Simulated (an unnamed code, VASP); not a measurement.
## K: VASP beside the unnamed code

POSCAR

```
K
1.0
    4.4144247520      0.0000000000      0.0000000000
   -0.0015065291      4.4190526552      0.0000000000
   -2.1457294154     -2.1873041691      8.0101231435
K
2
Direct
    0.3688105000      0.6209596000      0.7506401400
    0.6311895000      0.3790404000      0.2493598600
```

The input INCAR.step1:

```
  PREC = Accurate
  ENCUT = 520
  ISMEAR = 0
  SIGMA = 0.1
  LREAL = False
  LASPH = True
  NELM = 60
  NBANDS = 16
  GGA = PE
  ALGO = Normal
  EDIFF = 1E-4
  LWAVE = True
  LCHARG = False
```

The input INCAR.step2:

```
  PREC = Accurate
  ENCUT = 520
  EDIFF = 1E-7
  ISMEAR = 0
  SIGMA = 0.1
  LREAL = False
  LASPH = True
  NELM = 60
  ALGO = Normal
  ISIF = 2
  LWAVE = False
  LCHARG = False
  METAGGA = R2SCAN
  LMIXTAU = True
  NBANDS = 16
  ISTART = 1
```

The input KPOINTS:

```
Automatic mesh
0
Gamma
  4 4 2
```

Input for the unnamed code:

```yaml
crystal:
  lattice:
    - [4.414424752, 0.0, 0.0]
    - [-0.0015065291, 4.4190526552, 0.0]
    - [-2.1457294154, -2.1873041691, 8.0101231435]
  atoms:
    - { symbol: K, position: [0.3688105, 0.6209596, 0.75064014] }
    - { symbol: K, position: [0.6311895, 0.3790404, 0.24935986] }
basis:
  ecutwfc: 500
kpoints:
  mp_grid: { grid: [4, 4, 2] }
hamiltonian:
  xc: r2scan
scf:
  occupations: { method: gaussian, width: 0.1 }
output:
  forces: true
  stress: true
  eigenvalues: true
```

Alike in both runs: task single point; functional r2SCAN; k mesh 4 × 4 × 2; occupations gaussian, width 0.1 eV; no spin polarisation.

|  | VASP | unnamed code |
| --- | --- | --- |
| version | VASP 6.6.1 | unnamed code |
| potentials or method | VASP PAW PBE potentials, release 64 (K_sv), cutoff 520 eV | scalar-relativistic, plane waves, PAW |
| valence electrons in the cell | 18 | 18 |

|  | VASP | unnamed code | unnamed code less VASP |
| --- | --- | --- | --- |
| gap on the k mesh at the Fermi level (eV) | none | none | - |
| pressure (GPa) | 0.0 | 0.1 | +0.02 |
| traceless stress, the component that is largest in VASP (GPa) | -0.24 | -0.24 | -0.002 |

VASP's potentials were made for PBE, not for r2SCAN. A gap of «none» marks a metal or a gap that the smearing closes. The functional is the same, so the differences come from potentials, cutoffs and numerics.

The k mesh is coarse, so the values compare programs but aren't converged.
